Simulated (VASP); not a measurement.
Set up this calculation in VASP 6.6.1, as the native input.

| Item | Value |
| --- | --- |
| Task | single point |
| Functional | PBEsol |
| Potentials or basis | VASP PAW PBE potentials, release 64 (Zn) |
| Cutoff | 500 eV |
| k mesh | 8 × 8 × 8 |
| Occupations | gaussian, width 0.1 eV |
| Spin | no spin polarisation |
| Dipole correction | no |
| Further INCAR settings | ALGO = Normal; EDIFF = 1e-06; NBANDS = 12 |

The structure of Zn lies in POSCAR:

```
Zn
1.0
   -1.5213501246      1.5213501246      1.5213501246
    1.5213501246     -1.5213501246      1.5213501246
    1.5213501246      1.5213501246     -1.5213501246
Zn
1
Direct
    0.0000000000      0.0000000000      0.0000000000
```

This isn't the form of Zn at room conditions, which is hcp.

One way to write it, as run:

INCAR

```
PREC = Accurate
ENCUT = 500
EDIFF = 1E-6
ISMEAR = 0
SIGMA = 0.1
LREAL = F
LASPH = T
NELM = 120
ALGO = Normal
ISIF = 2
LWAVE = F
LCHARG = F
GGA = PS
NBANDS = 12
GGA_COMPAT = F
```

KPOINTS

```
Automatic mesh
0
Gamma
  8 8 8
```

Potentials or basis: VASP PAW PBE potentials, release 64 (Zn).

Run with:

```sh
$ cat potpaw_PBE.64/Zn/POTCAR > POTCAR
$ mpirun -np 1 vasp_std > vasp.out
```

Results of the run:

```json
{
 "Pressure": "0.4 GPa",
 "Band gap on the k mesh": "zero (bands 6 and 7 overlap by 5.15 eV)"
}
```

Caveat: the k points lie up to 0.37 Å⁻¹ apart, too coarse for converged energies and pressures of a metal; the PAW data sets were made with another functional, which shifts forces and pressure a little.

It took 4.5 s on 1 thread of Intel Xeon 8481C (shared host), peak memory 0.12 GiB.
